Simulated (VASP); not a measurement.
NbAl2F3: single point with PBE

The system is NbAl2F3.

```
Al Nb F
1.0
    -2.19097    2.19097    4.63742
     2.19097   -2.19097    4.63742
     2.19097    2.19097   -4.63742
Al Nb F
2 1 3
Direct
  0.75000 0.25000 0.50000
  0.25000 0.75000 0.50000
  0.00000 0.00000 0.00000
  0.24629 0.24629 0.00000
  0.75371 0.75371 0.00000
  0.50000 0.50000 0.00000
```

The cell was generated, and may not be a known phase.

| Item | Value |
| --- | --- |
| Program | VASP 6.6.1 |
| Task | single point |
| Functional | PBE |
| Potentials or basis | VASP PAW PBE potentials, release 64 (Al, Nb_sv, F) |
| Cutoff | 520 eV |
| k mesh | 6 × 6 × 6 |
| Occupations | gaussian, width 0.1 eV |
| Spin | no spin polarisation |
| Dipole correction | no |
| Further INCAR settings | ALGO = Normal; EDIFF = 1e-06; NBANDS = 29 |

```json
{"Pressure": "-0.2 GPa", "Largest force": "0.006 eV/Å", "Band gap on the k mesh": "zero (bands 20 and 21 overlap by 0.32 eV)"}
```

Forces on the atoms (eV/Å):
```
Al   0.000  0.000  0.000
Al   0.000  0.000  0.000
Nb   0.000  0.000  0.000
F    0.000  0.000  0.006
F    0.000  0.000 -0.006
F    0.000  0.000  0.000
```

Stress tensor (GPa, compression positive):
```
-0.29  0.00  0.00
 0.00 -0.29  0.00
 0.00  0.00  0.04
```

Levels at points of the mesh, in eV from the Fermi level:
```
           k point  band 16  band 17  band 18  band 19  band 20  band 21  band 22  band 23  band 24  band 25
(0.00, 0.00, 0.00)    -3.51    -2.82    -1.32    -0.89     0.10     0.10     0.44     0.91     1.75     4.34
(0.50, 0.00, 0.00)    -3.20    -1.82    -1.53    -0.71     0.01     0.62     0.79     0.89     1.77     3.47
(0.50, 0.50, 0.00)    -2.89    -1.36    -1.12    -0.55    -0.08     0.63     0.77     0.98     1.22     1.81
(0.50, 0.50, 0.50)    -3.44    -2.57    -2.25    -2.00    -0.22    -0.22     0.59     1.80     2.35     4.15
```

Run time: 3.7 min on 1 thread of Oxide Virtual Turin-like Processor, on a shared host, peak memory 0.25 GiB.
